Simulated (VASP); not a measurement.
A run of VASP 6.6.1 is set up as follows.

File INCAR:

```
SYSTEM = AlAu2
ALGO = Fast
EDIFF = 1E-6
ENCUT = 520
GGA = CA
ISIF = 2
ISMEAR = 0
LASPH = .TRUE.
LCHARG = .FALSE.
LREAL = .FALSE.
LWAVE = .FALSE.
NBANDS = 20
NELM = 80
PREC = Accurate
SIGMA = 0.15
```

Contents of KPOINTS:

```
k-points
0
G
  16 16 16
  0 0 0
```

POSCAR

```
AlAu2
1.0
   -1.6827788245      1.6827788245      4.1734597627
    1.6827788245     -1.6827788245      4.1734597627
    1.6827788245      1.6827788245     -4.1734597627
Al Au
1 2
Direct
    0.0000000000      0.0000000000      0.0000000000
    0.6397166978      0.6397166978      0.0000000000
    0.3602833022      0.3602833022      0.0000000000
```

Potentials or basis: VASP PAW LDA potentials, release 64 (Al, Au).

Run with:

```console
$ cat potpaw_LDA.64/Al/POTCAR potpaw_LDA.64/Au/POTCAR > POTCAR
$ mpirun -np 1 vasp_std > vasp.out
```

Q: What does it give for the band gap on the k mesh?

A: Zero (an odd number of electrons rules out a gap without spin polarisation).

Q: Estimate the pressure.

A: 13.8 GPa.

Stress tensor (GPa, compression positive):
```
-0.07  0.00  0.00
 0.00 -0.07  0.00
 0.00  0.00 41.42
```

Caveat: the stress differs along the axes, from -0 to 41 GPa; spin-orbit coupling is left out, which moves the levels of the heavy elements; forces of over 1 eV/Å act on the atoms, so gaps and moduli don't describe the material at rest.

The LDA single point behind this (3 atoms in its input) took 20 min on one MPI rank of Intel Xeon 8259CL. The host was shared with other jobs.
